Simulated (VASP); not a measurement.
# MnAu (P4/mmm) in VASP: further runs

MnAu is run at these levels: LDA; tasks: single point.

Program: VASP 6.6.1. These are calculated values, not measurements. Logs are shortened: lines on timing, memory, paths and dates and some standing lists are left out, and cuts for length are marked.

**1. The cell of the first run**

It takes space group P4/mmm (No. 123, tetragonal). Conventional cell: a = 3.272 Å, b = 3.272 Å, c = 3.144 Å, α = 90.00°, β = 90.00°, γ = 90.00°. Within 3.7 Å of Mn (site symmetry 4/mmm) lie 8 Au at 2.80 Å and 6 Mn at 3.14 to 3.27 Å. Within 3.7 Å of Au (site symmetry 4/mmm) lie 8 Mn at 2.80 Å and 6 Au at 3.14 to 3.27 Å.

**2. Single point, LDA, collinear spin, ferromagnetic start (stretched by -5 % along [0.0, 0.0, 1.0] at fixed volume)**

INCAR

```
SYSTEM = MnAu
PREC = Accurate
ENCUT = 500
EDIFF = 1E-6
ISMEAR = -1
SIGMA = 0.1
LREAL = .FALSE.
LASPH = .TRUE.
NELM = 200
ALGO = Normal
ISIF = 2
LWAVE = .FALSE.
LCHARG = .TRUE.
ISPIN = 2
MAGMOM = 4 0
LORBIT = 11
LMAXMIX = 4
GGA = CA
LELF = .TRUE.
LVHAR = .TRUE.
NBANDS = 23
GGA_COMPAT = .FALSE.
```

KPOINTS

```
Automatic mesh
0
G
  8 8 8
  0 0 0
```

POSCAR

```
MnAu
1.0
    3.2715628208      0.0000000000      0.0000000000
    0.0000000000      3.2715628208      0.0000000000
    0.0000000000      0.0000000000      3.1443698500
Mn Au
1 1
Direct
    0.5000000000      0.5000000000      0.5000000000
    0.0000000000      0.0000000000      0.0000000000
```

Potentials or basis: VASP PAW LDA potentials, release 64 (Mn_pv, Au).

Started as:

```bash
cat potpaw_LDA.64/Mn_pv/POTCAR potpaw_LDA.64/Au/POTCAR > POTCAR
mpirun -np 1 vasp_std > vasp.out
```

OUTCAR:

```text
SYSTEM = MnAu
   PREC = Accurate
   ENCUT = 500
   EDIFF = 1E-6
   ISMEAR = -1
   LREAL = .FALSE.
   LASPH = .TRUE.
   NELM = 200
   ISIF = 2
   ISPIN = 2
   LORBIT = 11
   GGA = CA

 ion  position               nearest neighbor table
   1  0.500  0.500  0.500-   2 2.80   2 2.80   2 2.80   2 2.80   2 2.80   2 2.80   2 2.80   2 2.80

   2  0.000  0.000  0.000-   1 2.80   1 2.80   1 2.80   1 2.80   1 2.80   1 2.80   1 2.80   1 2.80

  LATTYP: Found a simple tetragonal cell.
 ALAT       =     3.2715628208
 C/A-ratio  =     0.9611216480

  Lattice vectors:

 A1 = (   3.2715628208,   0.0000000000,   0.0000000000)
 A2 = (   0.0000000000,   3.2715628208,   0.0000000000)
 A3 = (   0.0000000000,   0.0000000000,   3.1443698500)

Analysis of symmetry for initial positions (statically):
=====================================================================
 Subroutine PRICEL returns:
 Original cell was already a primitive cell.

 Routine SETGRP: Setting up the symmetry group for a
 simple tetragonal supercell.

 Subroutine GETGRP returns: Found 16 space group operations
 (whereof 16 operations were pure point group operations)
 out of a pool of 16 trial point group operations.

The static configuration has the point symmetry D_4h.

Analysis of symmetry for dynamics (positions and initial velocities):
=====================================================================
 Subroutine PRICEL returns:
 Original cell was already a primitive cell.

 Routine SETGRP: Setting up the symmetry group for a
 simple tetragonal supercell.

 Subroutine GETGRP returns: Found 16 space group operations
 (whereof 16 operations were pure point group operations)
 out of a pool of 16 trial point group operations.

The dynamic configuration has the point symmetry D_4h.

Analysis of structural, dynamic, and magnetic symmetry:
=====================================================================
 Subroutine PRICEL returns:
 Original cell was already a primitive cell.

 Routine SETGRP: Setting up the symmetry group for a
 simple tetragonal supercell.

 Subroutine GETGRP returns: Found 16 space group operations
 (whereof 16 operations were pure point group operations)
 out of a pool of 16 trial point group operations.

The overall configuration has the point symmetry D_4h.

 Subroutine INISYM returns: Found 16 space group operations
 (whereof 16 operations are pure point group operations),
 and found     1 'primitive' translations

[... 115 lines left out ...]
  volume/ion in A,a.u.               =      16.83       113.56
  Fermi-wavevector in a.u.,A,eV,Ry     =   1.462617  2.763945 29.106231  2.139248
  Thomas-Fermi vector in A             =   2.578809
   LORBIT       =     11    0 simple, 1 ext, 2 COOP (PROOUT), +10 PAW based schemes
   GGA     = CA    functional components
   LHFCALC =     F    Hartree Fock is set to
   AEXX    =    0.0000 exact exchange contribution
   IVDW    =     0    specifies the selected vdW correction
   LEPSILON=     F    determine dielectric tensor
   LRPA    =     F    only Hartree local field effects (RPA)
 spin polarized calculation
  energy-cutoff  :      500.00
  volume of cell :       33.65
 maximum number of plane-waves:       872
 NGX is ok and might be reduce to    24

 number of electron      23.9999999 magnetization       3.9674554

 Free energy of the ion-electron system (eV)
  ---------------------------------------------------
  ext. energy  EPLUGINS =         0.00000000
  ---------------------------------------------------
  free energy    TOTEN  =       -13.79064195 eV

  energy without entropy =      -13.74147692  energy(sigma->0) =      -13.76605943

 E-fermi :   7.9359     XC(G=0): -12.4066

 val. band max:        7.9291798785   @ k =   0.2500   0.2500   0.0000
 cond. band min:       7.9535116608   @ k =   0.5000   0.0000   0.1250
 fundamental gap:      0.0243317823
 Fermi energy:         7.9359176169

 spin component 1

 k-point     1 :       0.0000    0.0000    0.0000
  band No.  band energies     occupation
      1     -41.5252      1.00000
      2     -41.5252      1.00000
      3     -41.4955      1.00000
      4      -1.1087      1.00000
      5       1.8518      1.00000
      6       1.8693      1.00000
[... 613 lines left out ...]
     22      24.3086      0.00000
     23      25.7476      0.00000

 [... further k-points ...]

 spin component 2

 k-point     1 :       0.0000    0.0000    0.0000
  band No.  band energies     occupation
      1     -37.8471      1.00000
      2     -37.8471      1.00000
      3     -37.8309      1.00000
      4      -0.7417      1.00000
      5       2.1365      1.00000
      6       2.1868      1.00000
[... 613 lines left out ...]
     22      25.0898      0.00000
     23      26.0279      0.00000

 [... further k-points ...]

------------------------ aborting loop because EDIFF is reached ----------------------------------------

  FORCE on cell =-STRESS in cart. coord.  units (eV):
  Direction    XX          YY          ZZ          XY          YZ          ZX
  --------------------------------------------------------------------------------------
  -------------------------------------------------------------------------------------
  Total       -2.8967606     -2.8967606     -2.7824905      0.0000000     -0.0000000     -0.0000000
  in kB     -137.9046907   -137.9046907   -132.4646897      0.0000000     -0.0000000     -0.0000000
  external PRESSURE =    -136.0913571 kB  Pullay stress =       0.0000000 kB

 VOLUME and BASIS-vectors are now :
 -----------------------------------------------------------------------------
  energy-cutoff  :      500.00
  volume of cell :       33.65
      direct lattice vectors                 reciprocal lattice vectors
     3.271562821  0.000000000  0.000000000     0.305664312  0.000000000  0.000000000
     0.000000000  3.271562821  0.000000000     0.000000000  0.305664312  0.000000000
     0.000000000  0.000000000  3.144369850     0.000000000  0.000000000  0.318028746

 POSITION                                       TOTAL-FORCE (eV/Angst)
 -----------------------------------------------------------------------------------
      1.63578      1.63578      1.57218         0.000000      0.000000      0.000000
      0.00000      0.00000      0.00000         0.000000      0.000000      0.000000
 -----------------------------------------------------------------------------------
    total drift:                                0.000000      0.000000     -0.000000

  FREE ENERGIE OF THE ION-ELECTRON SYSTEM (eV)
  ---------------------------------------------------
  free  energy   TOTEN  =       -13.7906419451 eV

  energy  without entropy=      -13.7414769154  energy(sigma->0) =      -13.76605943

 total charge

# of ion       s       p       d       tot
------------------------------------------
    1        0.270   6.193   4.957  11.420
    2        0.658   0.389   8.649   9.695
--------------------------------------------------
tot          0.928   6.582  13.606  21.116

 magnetization (x)

# of ion       s       p       d       tot
------------------------------------------
    1        0.015   0.012   3.711   3.738
    2       -0.048  -0.022   0.133   0.063
--------------------------------------------------
tot         -0.033  -0.010   3.843   3.801
```

stdout:

```text
POSCAR found type information on POSCAR MnAu
 POSCAR found :  2 types and       2 ions
 scaLAPACK will be used
 LDA part: xc-table for (Slater(with rela. corr.)+CA(PZ))
 , standard interpolation
 POSCAR, INCAR and KPOINTS ok, starting setup
 FFT: planning ... GRIDC
 FFT: planning ... GRID_SOFT
 FFT: planning ... GRID
 WAVECAR not read
 entering main loop
```

Wall time 82 s (1 thread of Intel Xeon 8481C, shared host); peak memory 0.2 GiB.

What came out:

- Free energy: -13.7906 eV
- Pressure: -13.6 GPa
- Band gap on the k mesh: zero (filled and empty bands overlap)
- Net moment: 3.97 μB per cell
- Site moments: Mn +3.74; Au +0.06 μB
- Valence electrons inside the program's atomic spheres: Mn 11.42; Au 9.70

Caveat: the cell stands under tension; spin-orbit coupling is left out, which moves the levels of the heavy elements.

**3. Single point, LDA, collinear spin, ferromagnetic start (stretched by -5 % along [0.0, 0.0, 1.0] at fixed volume)**

INCAR

```
ALGO = Normal
EDIFF = 1E-6
ENCUT = 500
GGA = CA
GGA_COMPAT = False
ISIF = 2
ISMEAR = -1
ISPIN = 2
LASPH = True
LCHARG = False
LMAXMIX = 4
LORBIT = 11
LREAL = False
LWAVE = False
MAGMOM = 3.8 0
NBANDS = 23
NELM = 200
PREC = Accurate
SIGMA = 0.1
```

KPOINTS

```
k-points
0
Gamma
  8 8 8
```

POSCAR is that of step 2.

Potentials or basis: VASP PAW LDA potentials, release 64 (Mn_pv, Au).

Started as:

```bash
cat potpaw_LDA.64/Mn_pv/POTCAR potpaw_LDA.64/Au/POTCAR > POTCAR
mpirun -np 1 vasp_std > vasp.out
```

Wall time 79 s (1 thread of Intel Xeon 8481C, shared host); peak memory 0.2 GiB.

The run converged. Its results:

```yaml
Free_energy: -13.7906 eV
Pressure: -13.6 GPa
Band_gap_on_the_k_mesh: zero (filled and empty bands overlap)
Net_moment: 3.97 μB per cell
Site_moments: Mn +3.74; Au +0.06 μB
Valence_electrons_inside_the_program's_atomic_spheres: Mn 11.42; Au 9.70
```

Stress tensor (GPa, compression positive):
```
-13.79   0.00   0.00
  0.00 -13.79   0.00
  0.00   0.00 -13.25
```

Levels at points of the mesh, in eV from the Fermi level:
Spin up:
| k point | band 12 | band 13 | band 14 | band 15 | band 16 | band 17 |
| --- | --- | --- | --- | --- | --- | --- |
| (0.00, 0.00, 0.00) | -1.30 | -1.30 | -1.26 | 5.77 | 5.77 | 6.96 |
| (0.50, 0.00, 0.00) | -2.32 | -2.31 | -1.88 | -1.13 | 11.47 | 12.21 |
| (0.50, 0.50, 0.00) | -1.09 | -1.09 | -0.94 | -0.94 | 2.24 | 4.79 |
| (0.00, 0.00, 0.50) | -2.47 | -1.95 | -1.82 | -0.81 | 11.84 | 11.84 |
| (0.50, 0.00, 0.50) | -1.07 | -1.07 | -0.71 | -0.70 | 2.56 | 5.18 |
| (0.50, 0.50, 0.50) | -1.63 | -1.53 | 3.07 | 5.33 | 5.49 | 5.58 |
Spin down:
| k point | band 8 | band 9 | band 10 | band 11 | band 12 | band 13 |
| --- | --- | --- | --- | --- | --- | --- |
| (0.00, 0.00, 0.00) | -3.82 | -3.82 | 0.53 | 0.71 | 1.66 | 1.67 |
| (0.50, 0.00, 0.00) | -3.92 | -3.58 | -2.21 | -0.20 | 0.40 | 0.62 |
| (0.50, 0.50, 0.00) | -3.02 | -1.71 | -0.54 | -0.54 | 0.77 | 1.72 |
| (0.00, 0.00, 0.50) | -3.70 | -3.68 | -1.71 | -0.11 | 0.39 | 0.39 |
| (0.50, 0.00, 0.50) | -2.90 | -1.33 | -0.31 | -0.28 | 1.01 | 1.68 |
| (0.50, 0.50, 0.50) | -2.80 | -1.23 | -1.23 | -1.16 | 1.84 | 1.94 |

Caveat: the cell stands under tension; spin-orbit coupling is left out, which moves the levels of the heavy elements.

The gap in the log of VASP goes by the Fermi energy; the results here count the filled bands.